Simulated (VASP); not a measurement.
# La5N (P6/mmm) in VASP: single point with PBE

Aim: the single point of La5N with PBE.

Everything below comes from runs of VASP 6.6.1. Logs are shortened: lines on timing, memory, paths and dates and some standing lists are left out, and cuts for length are marked.

### Step 1. The cell of the first run

The structure is hexagonal, space group P6/mmm (No. 191). Conventional cell: a = 5.286 Å, b = 5.286 Å, c = 6.792 Å, α = 90.00°, β = 90.00°, γ = 120.00°. Within 4.0 Å of La (site symmetry 3m) lie 8 La at 3.02 to 3.77 Å and 3 N at 3.40 Å. La (site symmetry 6/mmm) has 2 N at 3.40 Å and 12 La at 3.59 Å within 4.5 Å. Within 4.5 Å of N (site symmetry 6/mmm) lie 14 La at 3.40 Å.

### Step 2. Single point, PBE

The input, POSCAR:

```
La5N
1.0
    5.2857932692      0.0000000000      0.0000000000
   -2.6428966346      4.5776312503      0.0000000000
    0.0000000000      0.0000000000      6.7919615443
La N
5 1
Direct
    0.3333333333      0.6666666667      0.7778537916
    0.3333333333      0.6666666667      0.2221462084
    0.6666666667      0.3333333333      0.2221462084
    0.6666666667      0.3333333333      0.7778537916
    0.0000000000      0.0000000000      0.5000000000
    0.0000000000      0.0000000000      0.0000000000
```

The input, INCAR.step1:

```
ALGO = Normal ; EDIFF = 1E-6
ENCUT = 520 ; GGA = PE
ISIF = 2 ; ISMEAR = 0
LASPH = True ; LCHARG = True
LMAXMIX = 6 ; LREAL = False
LWAVE = False ; NBANDS = 39
NELM = 80 ; PREC = Accurate
SIGMA = 0.1
```

The input, KPOINTS.step1:

```
k-points
0
Gamma
  12 12 6
```

The input, INCAR.step2:

```
ALGO = Normal ; EDIFF = 1E-6
ENCUT = 520 ; GGA = PE
ICHARG = 11 ; ISIF = 2
ISMEAR = -5 ; LASPH = True
LCHARG = False ; LMAXMIX = 6
LORBIT = 11 ; LREAL = False
LWAVE = False ; NEDOS = 1001
NELM = 80 ; PREC = Accurate
SIGMA = 0.1
```

The input, KPOINTS.step2:

```
k-points
0
Gamma
  18 18 9
```

Potentials or basis: VASP PAW PBE potentials, release 64 (La, N).

Run with:

```sh
$ cat potpaw_PBE.64/La/POTCAR potpaw_PBE.64/N/POTCAR > POTCAR
$ cp INCAR.step1 INCAR
$ cp KPOINTS.step1 KPOINTS
$ mpirun -np 1 vasp_std > vasp.out
$ cp INCAR.step2 INCAR
$ cp KPOINTS.step2 KPOINTS
$ mpirun -np 1 vasp_std > vasp.out
```

OUTCAR:

```text
EDIFF = 1E-6
   ENCUT = 520
   GGA = PE
   ICHARG = 11
   ISIF = 2
   ISMEAR = -5
   LASPH = True
   LORBIT = 11
   LREAL = False
   NELM = 80
   PREC = Accurate

 ion  position               nearest neighbor table
   1  0.333  0.667  0.778-   2 3.02   4 3.05   4 3.05   4 3.05   5 3.59   5 3.59   5 3.59
   2  0.333  0.667  0.222-   1 3.02   3 3.05   3 3.05   3 3.05   5 3.59   5 3.59   5 3.59
   3  0.667  0.333  0.222-   4 3.02   2 3.05   2 3.05   2 3.05   5 3.59   5 3.59   5 3.59
   4  0.667  0.333  0.778-   3 3.02   1 3.05   1 3.05   1 3.05   5 3.59   5 3.59   5 3.59
   5  0.000  0.000  0.500-   1 3.59   2 3.59   3 3.59   4 3.59   3 3.59   4 3.59   1 3.59   2 3.59
                             3 3.59   4 3.59   1 3.59   2 3.59
   6  0.000  0.000  0.000-

  LATTYP: Found a hexagonal cell.
 ALAT       =     5.2857932692
 C/A-ratio  =     1.2849464968

  Lattice vectors:

 A1 = (   5.2857932692,   0.0000000000,   0.0000000000)
 A2 = (  -2.6428966346,   4.5776312503,   0.0000000000)
 A3 = (   0.0000000000,   0.0000000000,   6.7919615443)

Analysis of symmetry for initial positions (statically):
=====================================================================
 Subroutine PRICEL returns:
 Original cell was already a primitive cell.

 Routine SETGRP: Setting up the symmetry group for a
 hexagonal supercell.

 Subroutine GETGRP returns: Found 24 space group operations
 (whereof 24 operations were pure point group operations)
 out of a pool of 24 trial point group operations.

The static configuration has the point symmetry D_6h.

Analysis of symmetry for dynamics (positions and initial velocities):
=====================================================================
 Subroutine PRICEL returns:
 Original cell was already a primitive cell.

 Routine SETGRP: Setting up the symmetry group for a
 hexagonal supercell.

 Subroutine GETGRP returns: Found 24 space group operations
 (whereof 24 operations were pure point group operations)
 out of a pool of 24 trial point group operations.

The dynamic configuration has the point symmetry D_6h.

 Subroutine INISYM returns: Found 24 space group operations
 (whereof 24 operations are pure point group operations),
 and found     1 'primitive' translations

----------------------------------------------------------------------------------------

                                     Primitive cell

  volume of cell :     164.3411

  direct lattice vectors                    reciprocal lattice vectors
     5.285793269  0.000000000  0.000000000     0.189186362  0.109226797  0.000000000
    -2.642896635  4.577631250  0.000000000     0.000000000  0.218453594  0.000000000
     0.000000000  0.000000000  6.791961544     0.000000000  0.000000000  0.147232871

  length of vectors
     5.285793269  5.285793269  6.791961544     0.218453594  0.218453594  0.147232871

  position of ions in fractional coordinates (direct lattice)
     0.333333333  0.666666667  0.777853792
     0.333333333  0.666666667  0.222146208
     0.666666667  0.333333333  0.222146208
     0.666666667  0.333333333  0.777853792
     0.000000000  0.000000000  0.500000000
     0.000000000  0.000000000  0.000000000

  ion indices of the primitive-cell ions
   primitive index   ion index
                 1           1
                 2           2
                 3           3
                 4           4
                 5           5
                 6           6

----------------------------------------------------------------------------------------

 KPOINTS: k-points

Automatic generation of k-mesh.
 Grid dimensions read from file:
 generate k-points for:   18   18    9

 Generating k-lattice:

  Cartesian coordinates                     Fractional coordinates (reciprocal lattice)
     0.010510353  0.006068155  0.000000000     0.055555556  0.000000000  0.000000000
     0.000000000  0.012136311  0.000000000     0.000000000  0.055555556  0.000000000
     0.000000000  0.000000000  0.016359208     0.000000000  0.000000000  0.111111111

  Length of vectors
     0.012136311  0.012136311  0.016359208

  Shift w.r.t. Gamma in fractional coordinates (k-lattice)
     0.000000000  0.000000000  0.000000000

 TETIRR: Found   2805 inequivalent tetrahedra from    17496

 Subroutine IBZKPT returns following result:
 ===========================================

 Found    185 irreducible k-points:

 Following reciprocal coordinates:
            Coordinates               Weight
  0.000000  0.000000  0.000000      1.000000
  0.055556 -0.000000  0.000000      6.000000
  0.111111 -0.000000  0.000000      6.000000
  0.166667  0.000000  0.000000      6.000000
  0.222222  0.000000  0.000000      6.000000
  0.277778  0.000000  0.000000      6.000000
[... 16 lines left out ...]
  0.333333  0.111111  0.000000     12.000000
  0.388889  0.111111  0.000000     12.000000
 [... further k-points ...]
   k-points           NKPTS =    185   k-points in BZ     NKDIM =    185   number of bands    NBANDS=     36
   number of dos      NEDOS =   1001   number of ions     NIONS =      6
   total plane-waves  NPLWV =  86400
   dimension x,y,z NGX =    40 NGY =   40 NGZ =   54
   dimension x,y,z NGXF=    80 NGYF=   80 NGZF=  108
   ions per type =               5   1
   NGX,Y,Z   is equivalent  to a cutoff of  12.58, 12.58, 13.22 a.u.
   NGXF,Y,Z  is equivalent  to a cutoff of  25.16, 25.16, 26.44 a.u.
 SYSTEM =  unknown system
   PREC   = accura    normal or accurate (medium, high low for compatibility)
   ISTART =      0    job   : 0-new  1-cont  2-samecut
   ICHARG =     11    charge: 1-file 2-atom 10-const
   ISPIN  =      1    spin polarized calculation?
   LNONCOLLINEAR =      F non collinear calculations
   LSORBIT =      F    spin-orbit coupling
   LASPH  =      T    aspherical Exc in radial PAW
   ENCUT  =  520.0 eV  38.22 Ry    6.18 a.u.   9.83  9.83 12.63*2*pi/ulx,y,z
   NELM   =     80;   NELMIN=  2; NELMDL=  0     # of ELM steps
   EDIFF  = 0.1E-05   stopping-criterion for ELM
   LREAL  =      F    real-space projection
   EDIFFG = 0.1E-04   stopping-criterion for IOM
   NSW    =      0    number of steps for IOM
   IBRION =     -1    ionic relax: 0-MD 1-quasi-New 2-CG
   NFREE  =      0    steps in history (QN), initial steepest desc. (CG)
   ISIF   =      2    stress and relaxation
   ISYM   =      2    0-nonsym 1-usesym 2-fastsym
   POTIM  = 0.5000    time-step for ionic-motion
   TEBEG  =    0.0;   TEEND  =   0.0 temperature during run
   PSTRESS=    0.0 pullay stress
   NELECT =      60.0000    total number of electrons
   NUPDOWN=      -1.0000    fix difference up-down
   EMIN   =  10.00;   EMAX   =-10.00  energy-range for DOS
   EFERMI =   0.00;   METHOD = LEGACY
   ISMEAR =    -5;   SIGMA  =   0.10  broadening in eV -4-tet -1-fermi 0-gaus
   EFERMI_NEDOS =   21; number of points for ismear=-14 and -15
   IALGO  =     38    algorithm
   IMIX   =      4    mixing-type and parameters
     AMIX     =   0.40;   BMIX     =  1.00
     AMIX_MAG =   1.60;   BMIX_MAG =  1.00
  volume/ion in A,a.u.               =      27.39       184.84
  Fermi-wavevector in a.u.,A,eV,Ry     =   1.170065  2.211102 18.627073  1.369051
  Thomas-Fermi vector in A             =   2.306528
   LORBIT       =     11    0 simple, 1 ext, 2 COOP (PROOUT), +10 PAW based schemes
   GGA     = PE    functional components
   LHFCALC =     F    Hartree Fock is set to
   AEXX    =    0.0000 exact exchange contribution
   IVDW    =     0    specifies the selected vdW correction
   LEPSILON=     F    determine dielectric tensor
   LRPA    =     F    only Hartree local field effects (RPA)
 non-spin polarized calculation
 Fermi weights with tetrahedron method with Bloechl corrections
  energy-cutoff  :      520.00
  volume of cell :      164.34
 maximum number of plane-waves:      4460
 NGX is ok and might be reduce to    40

 number of electron      59.9999998 magnetization

 Free energy of the ion-electron system (eV)
  ---------------------------------------------------
  ext. energy  EPLUGINS =         0.00000000
  ---------------------------------------------------
  free energy    TOTEN  =       -28.93025918 eV

  energy without entropy =      -28.93025918  energy(sigma->0) =      -28.93025918

 E-fermi :   9.2306     XC(G=0): -10.3120

 val. band max:        9.2670291212   @ k =   0.3889   0.2222   0.1111
 cond. band min:       9.1993351310   @ k =   0.2222   0.0000   0.1111
 fundamental gap:     -0.0676939902
 Fermi energy:         9.2306196337

 k-point     1 :       0.0000    0.0000    0.0000
  band No.  band energies     occupation
      1     -23.9222      2.00000
      2     -23.5582      2.00000
      3     -23.1358      2.00000
      4     -23.0823      2.00000
      5     -22.7610      2.00000
      6      -8.6301      2.00000
[... 28 lines left out ...]
     35      10.5303      0.00000
     36      10.5548      0.00000

 k-point     2 :       0.0556   -0.0000    0.0000
  band No.  band energies     occupation
      1     -23.9167      2.00000
      2     -23.5533      2.00000
      3     -23.1364      2.00000
      4     -23.0883      2.00000
      5     -22.7669      2.00000
      6      -8.6291      2.00000
[... 28 lines left out ...]
     35      10.5588      0.00000
     36      10.6128      0.00000
[... 817 lines left out ...]
     35      10.2762      0.00000
     36      10.5795      0.00000

 k-point    24 :       0.3889    0.1111    0.0000
  band No.  band energies     occupation
      1     -23.6419      2.00000
      2     -23.3786      2.00000
      3     -23.3082      2.00000
      4     -23.1573      2.00000
      5     -23.0437      2.00000
      6      -8.8189      2.00000
[... 28 lines left out ...]
     35       9.9489      0.00000
     36      10.6035      0.00000

 [... further k-points ...]

------------------------ aborting loop because EDIFF is reached ----------------------------------------

  FORCE on cell =-STRESS in cart. coord.  units (eV):
  Direction    XX          YY          ZZ          XY          YZ          ZX
  --------------------------------------------------------------------------------------
  -------------------------------------------------------------------------------------
  Total       -0.1303046     -0.1303046     -0.0458190      0.0000000      0.0000000      0.0000000
  in kB       -1.2703519     -1.2703519     -0.4466936      0.0000000      0.0000000      0.0000000
  external PRESSURE =      -0.9957991 kB  Pullay stress =       0.0000000 kB

 VOLUME and BASIS-vectors are now :
 -----------------------------------------------------------------------------
  energy-cutoff  :      520.00
  volume of cell :      164.34
      direct lattice vectors                 reciprocal lattice vectors
     5.285793269  0.000000000  0.000000000     0.189186362  0.109226797  0.000000000
    -2.642896635  4.577631250  0.000000000     0.000000000  0.218453594  0.000000000
     0.000000000  0.000000000  6.791961544     0.000000000  0.000000000  0.147232871

 POSITION                                       TOTAL-FORCE (eV/Angst)
 -----------------------------------------------------------------------------------
     -0.00000      3.05175      5.28315        -0.000000      0.000000      0.000781
     -0.00000      3.05175      1.50881        -0.000000      0.000000     -0.000781
      2.64290      1.52588      1.50881         0.000000      0.000000     -0.000781
      2.64290      1.52588      5.28315         0.000000      0.000000      0.000781
      0.00000      0.00000      3.39598         0.000000      0.000000      0.000000
      0.00000      0.00000      0.00000         0.000000      0.000000      0.000000
 -----------------------------------------------------------------------------------
    total drift:                                0.000000     -0.000000     -0.000000

  FREE ENERGIE OF THE ION-ELECTRON SYSTEM (eV)
  ---------------------------------------------------
  free  energy   TOTEN  =       -28.9302591799 eV

  energy  without entropy=      -28.9302591799  energy(sigma->0) =      -28.93025918

 total charge

# of ion       s       p       d       f       tot
--------------------------------------------------
    1        2.028   5.526   1.146   0.191   8.891
    2        2.028   5.526   1.146   0.191   8.891
    3        2.028   5.526   1.146   0.191   8.891
    4        2.028   5.526   1.146   0.191   8.891
    5        2.054   5.537   1.013   0.099   8.702
    6        1.321   2.022   0.000   0.000   3.344
--------------------------------------------------
tot         11.486  29.663   5.598   0.863  47.611
```

It took 1.7 h on 1 thread of Intel Xeon 8259CL, shared host; peak memory 0.94 GiB.

What came out:

```
Valence electrons inside the program's atomic spheres : La 8.89, 8.70 (each value once); N 3.34
```

Levels at points of the mesh, in eV from the Fermi level:
| k point | band 26 | band 27 | band 28 | band 29 | band 30 | band 31 | band 32 | band 33 | band 34 | band 35 |
| --- | --- | --- | --- | --- | --- | --- | --- | --- | --- | --- |
| (0.00, 0.00, 0.00) | -2.06 | -1.99 | -0.95 | -0.05 | -0.05 | 0.81 | 1.20 | 1.21 | 1.23 | 1.30 |
| (0.50, 0.00, 0.00) | -1.48 | -1.05 | -0.96 | -0.56 | -0.28 | 0.14 | 0.37 | 0.51 | 0.64 | 0.89 |

Caveat: spin-orbit coupling is left out, which moves the levels of the heavy elements.
